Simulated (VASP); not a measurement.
Set up this calculation in VASP 6.6.1, as the native input.

* Task: relaxation of cell and atoms
* Functional: PBE
* Potentials or basis: VASP PAW PBE potentials, release 64 (Al, Ru_pv)
* Cutoff: 500 eV
* k mesh: 5 × 5 × 3
* Occupations: gaussian, width 0.2 eV
* Spin: no spin polarisation
* Dipole correction: no
* Further INCAR settings: ALGO = Normal; EDIFF = 1e-07; IBRION = 2; EDIFFG = -0.08; NSW = 36; ISIF = 3

The structure of AlRu4 lies in POSCAR:

```
AlRu4
1.0
    3.7849085900      0.0000000000      0.0000000000
   -1.8924543000      3.2778269900      0.0000000000
    0.0000000000      0.0000000000      6.4999633100
Al Ru
1 4
Direct
    0.6666666700      0.3333333300      0.5000000000
    0.0000000000      0.0000000000      0.8201364600
    0.0000000000      0.0000000000      0.1798635400
    0.6666666700      0.3333333300      0.1935353100
    0.6666666700      0.3333333300      0.8064646900
```

The cell was generated, and may not be a known phase.

These files were run (other wordings do the same):

INCAR

```
SYSTEM = AlRu4
ALGO = Normal
EDIFF = 1E-7
EDIFFG = -0.08
ENCUT = 500
GGA = PE
GGA_COMPAT = .False.
IBRION = 2
ISIF = 3
ISMEAR = 0
LASPH = .True.
LCHARG = .False.
LREAL = .False.
LWAVE = .False.
NELM = 120
NELMIN = 4
NSW = 36
PREC = Accurate
SIGMA = 0.2
```

KPOINTS

```
k-points
0
Gamma
  5 5 3
  0 0 0
```

Potentials or basis: VASP PAW PBE potentials, release 64 (Al, Ru_pv).

Launch:

```console
$ cat potpaw_PBE.64/Al/POTCAR potpaw_PBE.64/Ru_pv/POTCAR > POTCAR
$ mpirun -np 1 vasp_std > vasp.out
```

It gave:

The relaxed volume is 21.61 Å³/atom, the relaxed cell is a = 4.186 Å, b = 4.186 Å, c = 7.120 Å, α = 90.00°, β = 90.00°, γ = 120.00° and the space group after relaxing (to 0.1 Å) is P-6m2 (No. 187). The pressure after relaxing is 0.3 GPa, the largest force after relaxing is 0.042 eV/Å and the band gap on the k mesh is zero (an odd number of electrons rules out a gap without spin polarisation).

Caveat: the k points lie up to 0.35 Å⁻¹ apart in the final cell, too coarse for converged energies and pressures of a metal; the volume moved by over 15 % at a fixed basis, so the end points are rough; the relaxation stopped at a loose force limit of 0.08 eV/Å, so its end isn't a converged minimum.

Wall time 5.4 min on 1 thread of Intel Xeon 8481C (shared host), peak memory 0.2 GiB.
